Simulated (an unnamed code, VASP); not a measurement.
## One calculation of Os, two programs

INCAR

```
SYSTEM = Os
PREC = Accurate ; ENCUT = 600
EDIFF = 1E-6 ; ISMEAR = 0
SIGMA = 0.1 ; LREAL = .FALSE.
LASPH = .TRUE. ; NELM = 100
ALGO = Normal ; ISIF = 3
LWAVE = .FALSE. ; LCHARG = .FALSE.
GGA = PE ; IBRION = 2
NSW = 80 ; EDIFFG = -0.01
```

File KPOINTS:

```
Automatic mesh
0
G
  18 18 18
  0 0 0
```

File POSCAR:

```
Os
1.0
    0.0000000000      1.9279251821      1.9279251821
    1.9279251821      0.0000000000      1.9279251821
    1.9279251821      1.9279251821      0.0000000000
Os
1
Direct
    0.0000000000      0.0000000000      0.0000000000
```

Input for the unnamed code:

```yaml
crystal:
  lattice:
    - [0.0, 1.9279251821, 1.9279251821]
    - [1.9279251821, 0.0, 1.9279251821]
    - [1.9279251821, 1.9279251821, 0.0]
  atoms:
    - { symbol: Os, position: [0.0, 0.0, 0.0] }
basis:
  ecutwfc: 420
kpoints:
  mp_grid: { grid: [18, 18, 18] }
hamiltonian:
  xc: pbe
scf:
  occupations: { method: gaussian, width: 0.1 }
output:
  forces: true
  stress: true
  eigenvalues: true
  write_density: true
  write_potential: true
  elf: true
  volumetric_format: npy
relax:
  adjacent_minimum: "off"
  f_tol: 0.01
  max_steps: 60
  cell: { stress_tol: 0.1 }
```

Alike in both runs: task relaxation of cell and atoms; functional PBE; k mesh 18 × 18 × 18; occupations gaussian, width 0.1 eV; no spin polarisation.

```csv
,VASP,unnamed code
version,VASP 6.6.1,unnamed code
potentials or method,"VASP PAW PBE potentials, release 64 (Os)","scalar-relativistic, plane waves, PAW"
plane-wave cutoff (eV),600,420
valence electrons in the cell,8,16
```

|  | VASP | unnamed code | unnamed code less VASP |
| --- | --- | --- | --- |
| gap on the k mesh at the Fermi level, each at its own relaxed structure (eV) | none | none | - |
| relaxed volume (Å³/atom) | 14.33 | 14.33 | 0.000 |
| relaxed length of the cell vector where the two differ most in proportion (Å) | 2.726 | 2.726 | 0.0000 |

A gap of «none» marks a metal or a gap that the smearing closes. VASP's potentials hold 8 valence electrons a cell and the unnamed code's 16, so a difference there can come from the potentials and not from the codes.

Neither program's run includes spin-orbit coupling. Noted on VASP's run: the relaxation stopped at its first step, so nothing moved.

Cost of the runs:

- unnamed code: 8.5 s of wall time on 1 thread of an Arm Neoverse N1, started by `dft run input.yaml --threads 1 --pin off --max-ram 1331MiB --backend cpu --events-out ev --progress --plain --runs-dir out`.

Each run was timed once on a host shared with other jobs, which can slow it. The unnamed code's time covers its whole relaxation, of 2 steps. The unnamed code was a development build.
